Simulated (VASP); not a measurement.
A run of VASP 6.6.1 is set up as follows.

File INCAR:

```
SYSTEM = Sn4CO5
  PREC = Accurate
  ENCUT = 520
  EDIFF = 1E-6
  ISMEAR = 0
  SIGMA = 0.1
  LREAL = .False.
  LASPH = .True.
  NELM = 120
  ALGO = Normal
  ISIF = 2
  LWAVE = .False.
  LCHARG = .False.
  LDIPOL = .True.
  IDIPOL = 3
  DIPOL = 0.5 0.5 0.322
  GGA = PE
  IVDW = 12
  NBANDS = 56
  GGA_COMPAT = .False.
  NELMDL = -8
```

File KPOINTS:

```
regular mesh
0
Gamma
  7 5 1
  0 0 0
```

Contents of POSCAR:

```
Sn4CO5
1.0
    3.8363720907      0.0000000000      0.0000000000
    0.0000000000      6.1139356269      0.0000000000
    0.0000000000      0.0000000000     23.5716647277
O Sn C
5 4 1
Direct
    0.0000000000      0.3937311019      0.1696952696
    0.5000000000      0.5905966528      0.2330578881
    0.0000000000      0.7891442682      0.2961091540
    0.5000000000      0.9914786557      0.3572791665
    0.7500000000      0.9914786557      0.5269744361
    0.5000000000      0.2462583270      0.2005207373
    0.0000000000      0.7380694276      0.2022324204
    0.5000000000      0.6484830792      0.3298598435
    0.0000000000      0.1189669824      0.3265941608
    0.7500000000      0.9914786557      0.5757618261
```

Potentials or basis: VASP PAW PBE potentials, release 64 (O, Sn_d, C).

Launch:

```console
$ cat potpaw_PBE.64/O/POTCAR potpaw_PBE.64/Sn_d/POTCAR potpaw_PBE.64/C/POTCAR > POTCAR
$ mpirun -np 1 vasp_std > vasp.out
```

Problem. What does it give for the band gap on the k mesh?

Solution. 0.90 eV (least direct gap 0.95 eV).

Problem. Estimate the dispersion energy per atom.

Solution. -0.126 eV.

Problem. Estimate the largest force.

Solution. 1.265 eV/Å.

Forces in eV/Å, atoms in the order of the input:
```
O    0.000 -0.331  0.308
O    0.000 -0.246  0.378
O    0.000 -0.012 -0.002
O   -0.002 -0.003  0.021
O    0.005  0.000  0.717
Sn   0.000  1.260 -0.110
Sn   0.000 -0.680 -0.632
Sn   0.000 -0.068  0.057
Sn  -0.001  0.081  0.004
C   -0.002  0.000 -0.742
```

Caveat: spin-orbit coupling is left out, which moves the levels of the heavy elements.

Time and hardware: the PBE+D3(BJ) single point behind this (10 atoms in its input) took 44 min on one MPI rank of Intel Xeon 8259CL. The host was shared with other jobs, which can slow a run.
